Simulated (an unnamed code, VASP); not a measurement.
# HfS2: VASP beside the unnamed code

File INCAR:

```
PREC = Accurate
ENCUT = 400
EDIFF = 1E-6
ISMEAR = 0
SIGMA = 0.04
LREAL = F
LASPH = T
NELM = 120
ALGO = Normal
ISIF = 2
LWAVE = F
LCHARG = F
LDIPOL = T
IDIPOL = 3
DIPOL = 0.5 0.5 0.406
GGA = RE
IVDW = 12
NBANDS = 18
GGA_COMPAT = F
NELMDL = -8
```

File KPOINTS:

```
Automatic mesh
0
Gamma
  12 12 1
```

File POSCAR:

```
HfS2
1.0
    3.5872878843      0.0000000000      0.0000000000
   -1.7936439421      3.1066824385      0.0000000000
    0.0000000000      0.0000000000     22.4800000000
S Hf
2 1
Direct
    0.3333333333      0.6666666667      0.3404641349
    0.6666666667      0.3333333333      0.4715756573
    0.0000000000      0.0000000000      0.4058874739
```

Input for the unnamed code:

```yaml
crystal:
  lattice:
    - [3.5872878843, 0.0, 0.0]
    - [-1.7936439421, 3.1066824385, 0.0]
    - [0.0, 0.0, 22.48]
  atoms:
    - { symbol: S, position: [0.3333333333, 0.6666666667, 0.3404641349] }
    - { symbol: Hf, position: [0.0, 0.0, 0.4058874739] }
    - { symbol: S, position: [0.6666666667, 0.3333333333, 0.4715756573] }
basis:
  ecutwfc: 420
kpoints:
  mp_grid: { grid: [12, 12, 1] }
hamiltonian:
  xc: revpbe
  dispersion: d3bj
  pseudopotentials: { kind: paw, paw: { folder: soft_1 } }
scf:
  occupations: { method: gaussian, width: 0.04 }
  n_extra_bands: 7
  max_iter: 160
output:
  forces: true
  eigenvalues: true
efield:
  axis: 3
  dipole_correction: true
```

Alike in both runs: task single point; functional revPBE; dispersion D3(BJ); k mesh 12 × 12 × 1; occupations gaussian, width 0.04 eV; no spin polarisation.

|  | VASP | unnamed code |
| --- | --- | --- |
| version | VASP 6.6.1 | unnamed code |
| potentials or method | VASP PAW PBE potentials, release 64 (S, Hf_pv), cutoff 400 eV | scalar-relativistic, plane waves, PAW |
| valence electrons in the cell | 22 | 38 |

```csv
,VASP,unnamed code,unnamed code less VASP
gap on the k mesh at the Fermi level (eV),1.15,1.13,-0.015
least direct gap on the mesh (eV),2.11,2.09,-0.020
rms of the force components (eV/Å),0.040,0.023,-0.0174
```

VASP's potentials were made for PBE, not for revPBE. VASP's potentials hold 22 valence electrons a cell and the unnamed code's 38, so a difference there can come from the potentials and not from the codes.

Spin-orbit coupling is off throughout.

Time and hardware:

|  | VASP | unnamed code |
| --- | --- | --- |
| wall time | not given | 5.9 s |
| run on | 1 core | 2 threads |
| processor | Intel Xeon 6975P-C | Intel Xeon Platinum 8488C (Sapphire Rapids) |
| launch command | `mpirun -np 1 vasp_std > vasp.out` | `dft run input.yaml --threads 2 --pin off --max-ram 5120MiB --backend cpu --events-out ev --progress --plain --runs-dir out` |

Each time is that of a single run on a shared host, so it is rough. A run may also have computed things that aren't shown. The unnamed code was a development build. These times show the scale of the cost.
